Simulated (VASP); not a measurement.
A run of VASP 6.6.1 is set up as follows.

Contents of INCAR:

```
  ALGO = Normal
  EDIFF = 1E-8
  ENCUT = 600
  IBRION = 6
  ISIF = 3
  ISMEAR = -1
  LASPH = True
  LCHARG = False
  LREAL = False
  LWAVE = False
  NBANDS = 14
  NELM = 80
  NFREE = 2
  NSW = 1
  POTIM = 0.015
  PREC = Accurate
  SIGMA = 0.15
```

Contents of KPOINTS:

```
k-points
0
Gamma
  12 12 12
```

The input POSCAR:

```
ScAl
1.0
    3.3103785501      0.0000000000      0.0000000000
    0.0000000000      3.3103785501      0.0000000000
    0.0000000000      0.0000000000      3.3103785501
Sc Al
1 1
Direct
    0.5000000000      0.5000000000      0.5000000000
    0.0000000000      0.0000000000      0.0000000000
```

Potentials or basis: VASP PAW LDA potentials, release 64 (Sc_sv, Al).

Command:

```bash
$ cat potpaw_LDA.64/Sc_sv/POTCAR potpaw_LDA.64/Al/POTCAR > POTCAR
$ mpirun -np 1 vasp_std > vasp.out
```

(1) What does it give for the elastic constants C11, C12, C44?

(2) What does it give for the Voigt bulk modulus?

(3) Estimate the highest phonon frequency at Γ.

Results:

(1) 102, 79, 97 GPa.

(2) 86 GPa.

(3) 296 cm⁻¹.

The LDA elastic-constant run behind this (2 atoms in its input) needed 13 min on one MPI rank of Intel Xeon 6975P-C (Granite Rapids). The host was shared, so the time is rough.
